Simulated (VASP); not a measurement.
# Fe: single point with PBE

Fe:

```
Fe
1.0
    -1.38888    1.38888    1.38888
     1.38888   -1.38888    1.38888
     1.38888    1.38888   -1.38888
Fe
1
Direct
  0.00000 0.00000 0.00000
```

```yaml
Program: VASP 6.6.1
Task: single point
Functional: PBE
Potentials_or_basis: VASP PAW PBE potentials, release 64 (Fe)
Cutoff: 520 eV
k_mesh: 28 × 28 × 28
Occupations: fermi-dirac, width 0.0612256 eV
Spin: no spin polarisation
```

```
Pressure               : -5.6 GPa
Band gap on the k mesh : zero (band 4 reaches 7.50 eV, above the bottom of band 5 at 5.43 eV)
```

Levels at points of the mesh, in eV from the Fermi level:
| k point | band 2 | band 3 | band 4 | band 5 | band 6 | band 7 |
| --- | --- | --- | --- | --- | --- | --- |
| (0.00, 0.00, 0.00) | -1.74 | -1.74 | -1.74 | -0.05 | -0.05 | 25.44 |
| (0.50, 0.00, 0.00) | -2.99 | -0.07 | 0.19 | 0.49 | 1.31 | 8.36 |
| (0.50, 0.50, 0.50) | -4.51 | 1.00 | 1.00 | 1.00 | 10.43 | 10.43 |

Run time: 100 s on 1 thread of AMD EPYC 7R13, with other jobs on the host, peak memory 0.15 GiB.

Caveat: the run has no spin polarisation. Spin polarisation is off, so any magnetic state and its effect on volume and gap are missing.
